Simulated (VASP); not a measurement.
# Mg2C (Fm-3m) in VASP: notebook, part 2 of 2

VASP 6.6.1.

## 4. Single point, LDA

INCAR reads:

```
PREC = Accurate
ENCUT = 600
EDIFF = 1E-6
ISMEAR = 0
SIGMA = 0.01
LREAL = False
LASPH = True
NELM = 120
ALGO = Normal
ISIF = 2
LWAVE = False
LCHARG = False
NBANDS = 11
GGA_COMPAT = False
```

KPOINTS reads:

```
regular mesh
0
Gamma
  4 4 4
```

POSCAR reads:

```
Mg2C
1.0
    0.0000000000      2.7109426181      2.7109426181
    2.7109426181      0.0000000000      2.7109426181
    2.7109426181      2.7109426181      0.0000000000
C Mg
1 2
Direct
    0.0000000000      0.0000000000      0.0000000000
    0.2500000000      0.2500000000      0.2500000000
    0.7500000000      0.7500000000      0.7500000000
```

Potentials or basis: VASP PAW LDA potentials, release 64 (C, Mg).

Launch:

```console
$ cat potpaw_LDA.64/C/POTCAR potpaw_LDA.64/Mg/POTCAR > POTCAR
$ mpirun -np 1 vasp_std > vasp.out
```

OUTCAR:

```text
PREC = Accurate
   ENCUT = 600
   EDIFF = 1E-6
   ISMEAR = 0
   LREAL = False
   LASPH = True
   NELM = 120
   ISIF = 2

 ion  position               nearest neighbor table
   1  0.000  0.000  0.000-   3 2.35   3 2.35   3 2.35   2 2.35   3 2.35   2 2.35   2 2.35   2 2.35

   2  0.250  0.250  0.250-   1 2.35   1 2.35   1 2.35   1 2.35   3 2.71   3 2.71   3 2.71   3 2.71
                             3 2.71   3 2.71
   3  0.750  0.750  0.750-   1 2.35   1 2.35   1 2.35   1 2.35   2 2.71   2 2.71   2 2.71   2 2.71
                             2 2.71   2 2.71

  LATTYP: Found a face centered cubic cell.
[... 291 lines left out ...]
  --------------------------------------------------------------------------------------
  -------------------------------------------------------------------------------------
  Total       -1.0764535     -1.0764535     -1.0764535      0.0000000      0.0000000      0.0000000
  in kB      -43.2827529    -43.2827529    -43.2827529      0.0000000      0.0000000      0.0000000
  external PRESSURE =     -43.2827529 kB  Pullay stress =       0.0000000 kB

 VOLUME and BASIS-vectors are now :
 -----------------------------------------------------------------------------
  energy-cutoff  :      600.00
  volume of cell :       39.85
      direct lattice vectors                 reciprocal lattice vectors
     0.000000000  2.710942618  2.710942618    -0.184437692  0.184437692  0.184437692
     2.710942618  0.000000000  2.710942618     0.184437692 -0.184437692  0.184437692
     2.710942618  2.710942618  0.000000000     0.184437692  0.184437692 -0.184437692

 POSITION                                       TOTAL-FORCE (eV/Angst)
 -----------------------------------------------------------------------------------
      0.00000      0.00000      0.00000        -0.000000      0.000000      0.000000
      1.35547      1.35547      1.35547         0.000000      0.000000     -0.000000
      4.06641      4.06641      4.06641        -0.000000     -0.000000      0.000000
 -----------------------------------------------------------------------------------
    total drift:                                0.000000     -0.000000      0.000000

  FREE ENERGIE OF THE ION-ELECTRON SYSTEM (eV)
  ---------------------------------------------------
  free  energy   TOTEN  =       -13.1506094982 eV

  energy  without entropy=      -13.1506094982  energy(sigma->0) =      -13.15060950
```

OSZICAR:

```text
N       E                     dE             d eps       ncg     rms          rms(c)
DAV:   1     0.945634858315E+01    0.94563E+01   -0.37896E+03   176   0.703E+02
DAV:   2    -0.137281041832E+02   -0.23184E+02   -0.20807E+02   246   0.851E+01
DAV:   3    -0.156334973620E+02   -0.19054E+01   -0.18932E+01   203   0.230E+01
DAV:   4    -0.156479003082E+02   -0.14403E-01   -0.14399E-01   206   0.252E+00
DAV:   5    -0.156479845582E+02   -0.84250E-04   -0.84249E-04   194   0.188E-01    0.713E+00
DAV:   6    -0.132331029635E+02    0.24149E+01   -0.14855E+01   197   0.142E+01    0.215E+00
DAV:   7    -0.131895833735E+02    0.43520E-01   -0.19252E-01   176   0.277E+00    0.142E+00
DAV:   8    -0.131548934094E+02    0.34690E-01   -0.85899E-02   182   0.195E+00    0.610E-01
DAV:   9    -0.131513065900E+02    0.35868E-02   -0.56485E-03   206   0.366E-01    0.320E-01
DAV:  10    -0.131506084662E+02    0.69812E-03   -0.24465E-03   182   0.260E-01    0.168E-02
DAV:  11    -0.131506097089E+02   -0.12427E-05   -0.24916E-05   211   0.310E-02    0.205E-02
DAV:  12    -0.131506094982E+02    0.21073E-06   -0.64794E-07   106   0.477E-03
   1 F= -.13150609E+02 E0= -.13150609E+02  d E =-.997044E-65
```

Run time: 3.4 s. Hardware: 1 thread of Intel Xeon Platinum 8375C at 2.90GHz (Ice Lake), shared host; peak memory 0.15 GiB.

Results:

* Free energy: -13.1506 eV
* Pressure: -4.3 GPa
* Band gap on the k mesh: 0.70 eV, indirect (least direct gap 1.56 eV)

Levels at points of the mesh, in eV from the valence-band top:
| k point | band 2 | band 3 | band 4 | band 5 | band 6 | band 7 |
| --- | --- | --- | --- | --- | --- | --- |
| (0.00, 0.00, 0.00) | 0.00 | 0.00 | 0.00 | 1.56 | 6.44 | 6.44 |
| (0.50, 0.00, 0.00) | -4.80 | -0.43 | -0.43 | 3.37 | 5.50 | 5.50 |
| (0.50, 0.50, 0.00) | -4.10 | -1.55 | -1.55 | 0.70 | 3.94 | 8.87 |

Caveat: the k points lie up to 0.50 Å⁻¹ apart. A k mesh can miss the band edges.

## 5. Single point, r2SCAN

POSCAR is that of step 4.

INCAR.step1 reads:

```
PREC     = Accurate       # precision mode
ENCUT    = 660            # plane-wave cutoff, eV
ISMEAR   = 0              # smearing method
SIGMA    = 0.01           # smearing width, eV
LREAL    = False          # projectors in reciprocal space
LASPH    = True           # aspherical terms in the spheres
NELM     = 120            # most SCF steps
NBANDS   = 11             # bands
GGA      = PE             # functional
ALGO     = Normal         # electronic algorithm
EDIFF    = 1E-5           # SCF threshold, eV
LWAVE    = True           # write WAVECAR
LCHARG   = False          # write CHGCAR
GGA_COMPAT= False
```

INCAR.step2 reads:

```
PREC     = Accurate       # precision mode
ENCUT    = 660            # plane-wave cutoff, eV
EDIFF    = 1E-6           # SCF threshold, eV
ISMEAR   = 0              # smearing method
SIGMA    = 0.01           # smearing width, eV
LREAL    = False          # projectors in reciprocal space
LASPH    = True           # aspherical terms in the spheres
NELM     = 120            # most SCF steps
ALGO     = Normal         # electronic algorithm
ISIF     = 2              # what is computed and relaxed
LWAVE    = False          # write WAVECAR
LCHARG   = True           # write CHGCAR
METAGGA  = R2SCAN         # meta-GGA
LMIXTAU  = True         
LELF     = True           # ELF
LVHAR    = True         
NBANDS   = 11             # bands
ISTART   = 1            
GGA_COMPAT= False
```

KPOINTS reads:

```
Automatic mesh
0
Gamma
  4 4 4
```

Potentials or basis: VASP PAW PBE potentials, release 64 (C, Mg).

Launch:

```console
$ cat potpaw_PBE.64/C/POTCAR potpaw_PBE.64/Mg/POTCAR > POTCAR
$ cp INCAR.step1 INCAR
$ mpirun -np 1 vasp_std > vasp.out
$ cp INCAR.step2 INCAR
$ mpirun -np 1 vasp_std > vasp.out
```

Wall time 23 s (1 thread of Intel Xeon Platinum 8375C at 2.90GHz (Ice Lake), shared host); peak memory 0.18 GiB.

The run converged. Its results:

| Property | Result |
| --- | --- |
| Free energy | -17.7469 eV |
| Pressure | -0.7 GPa |
| Band gap on the k mesh | 1.08 eV, indirect (least direct gap 1.94 eV) |

Levels at points of the mesh, in eV from the valence-band top:
```csv
k point,band 1,band 2,band 3,band 4,band 5,band 6,band 7,band 8,band 9
"(0.00, 0.00, 0.00)",-11.30,0.00,0.00,0.00,1.94,7.18,7.18,7.18,10.20
"(0.50, 0.00, 0.00)",-9.77,-4.83,-0.43,-0.43,4.01,6.08,6.08,6.61,12.41
"(0.50, 0.50, 0.00)",-9.29,-4.11,-1.58,-1.58,1.08,4.73,9.96,10.22,10.22
```

Caveat: the k points lie up to 0.50 Å⁻¹ apart; the PAW data sets were made with another functional, which shifts forces and pressure a little.

## 6. Single point, PBE

INCAR reads:

```
PREC = Accurate ; ENCUT = 600
EDIFF = 1E-6 ; ISMEAR = 0
SIGMA = 0.01 ; LREAL = False
LASPH = True ; NELM = 120
ALGO = Normal ; ISIF = 2
LWAVE = False ; LCHARG = True
GGA = PE ; LELF = True
LVHAR = True ; NBANDS = 11
GGA_COMPAT = False
```

KPOINTS reads:

```
Automatic mesh
0
Gamma
  8 8 8
```

POSCAR is that of step 5.

Potentials or basis: VASP PAW PBE potentials, release 64 (C, Mg).

Launch:

```console
$ cat potpaw_PBE.64/C/POTCAR potpaw_PBE.64/Mg/POTCAR > POTCAR
$ mpirun -np 1 vasp_std > vasp.out
```

It took 9.1 s on 1 thread of Intel Xeon Platinum 8375C at 2.90GHz (Ice Lake), shared host; peak memory 0.18 GiB.

Results (log left out):

* Free energy: -11.4819 eV
* Pressure: 1.8 GPa
* Band gap on the k mesh: 0.74 eV, indirect (least direct gap 1.50 eV)

Levels at points of the mesh, in eV from the valence-band top:
| k point | band 1 | band 2 | band 3 | band 4 | band 5 | band 6 | band 7 | band 8 |
| --- | --- | --- | --- | --- | --- | --- | --- | --- |
| (0.00, 0.00, 0.00) | -10.70 | 0.00 | 0.00 | 0.00 | 1.50 | 6.61 | 6.61 | 6.61 |
| (0.50, 0.00, 0.00) | -9.16 | -4.75 | -0.42 | -0.42 | 3.45 | 5.62 | 5.62 | 5.90 |
| (0.50, 0.50, 0.00) | -8.68 | -4.04 | -1.53 | -1.53 | 0.74 | 4.13 | 9.00 | 9.36 |

## 7. Overview

```tsv
level	potentials or basis	k mesh	cutoff (eV)	gap on the mesh (eV)	pressure (GPa)
PBE	VASP PAW PBE potentials, release 64 (C, Mg)	4 × 4 × 4	600	0.69	1.5
PBEsol	VASP PAW PBE potentials, release 64 (C, Mg)	4 × 4 × 4	600	0.63	-0.2
LDA	VASP PAW LDA potentials, release 64 (C, Mg)	4 × 4 × 4	600	0.70	-4.3
r2SCAN	VASP PAW PBE potentials, release 64 (C, Mg)	4 × 4 × 4	660	1.08	-0.7
PBE	VASP PAW PBE potentials, release 64 (C, Mg)	8 × 8 × 8	600	0.74	1.8
```

Alike in all rows: task single point; no spin polarisation; cell as given; smearing gaussian 0.01 eV.

Caveats: some runs use coarse meshes; the PAW data sets were made with another functional, which shifts forces and pressure a little (some runs).

Total energies depend on the potentials used, so only differences within one code and one set of settings carry meaning.
